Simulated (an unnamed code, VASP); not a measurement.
# Two plane-wave programs on Co2F

```
CELL_PARAMETERS angstrom
0.00000 2.65577 2.65577
2.65577 0.00000 2.65577
2.65577 2.65577 0.00000
ATOMIC_POSITIONS crystal
Co 0.25000 0.25000 0.25000
Co 0.75000 0.75000 0.75000
F 0.00000 0.00000 0.00000
```

Alike in both runs: functional PBE; k mesh 16 × 16 × 16; occupations gaussian, width 0.1 eV; collinear spin.

The unnamed code relaxed the structure, and its values are those at the end. VASP's run is a single point on that final structure, the one shown.

|  | VASP | unnamed code |
| --- | --- | --- |
| version | VASP 6.6.1 | unnamed code |
| potentials or method | VASP PAW PBE potentials, release 64 (Co, F) | scalar-relativistic, plane waves, PAW |
| plane-wave cutoff (eV) | 520 | 420 |
| valence electrons in the cell | 25 | 41 |

|  | VASP | unnamed code | unnamed code less VASP |
| --- | --- | --- | --- |
| gap on the k mesh at the Fermi level (eV) | none | none | - |
| pressure (GPa) | -0.5 | 0.0 | +0.47 |
| net moment per atom (μB) | 1.36 | 1.37 | +0.007 |
| size of the moment on the site where the two differ most (μB) | 2.04 | 2.03 | -0.008 |

Site moments also hang on the region over which each program counts them. A gap of «none» marks a metal or a gap that the smearing closes. VASP's potentials hold 25 valence electrons a cell and the unnamed code's 41, so a difference there can come from the potentials and not from the codes.

How long it took:

|  | unnamed code | VASP |
| --- | --- | --- |
| wall time | 110 s | not given |
| run on | 1 thread | 1 core |
| processor | Arm Neoverse V1 | AMD EPYC 9R45 (Zen 5) |
| launch command | `dft run input.yaml --threads 1 --pin off --max-ram 2560MiB --backend cpu --events-out ev --progress --plain --runs-dir out` | `mpirun -np 1 vasp_std > vasp.out` |

Each time is that of a single run on a host shared with other jobs, which can slow it. The unnamed code's time covers its whole relaxation, of 4 steps. The unnamed code was a development build.
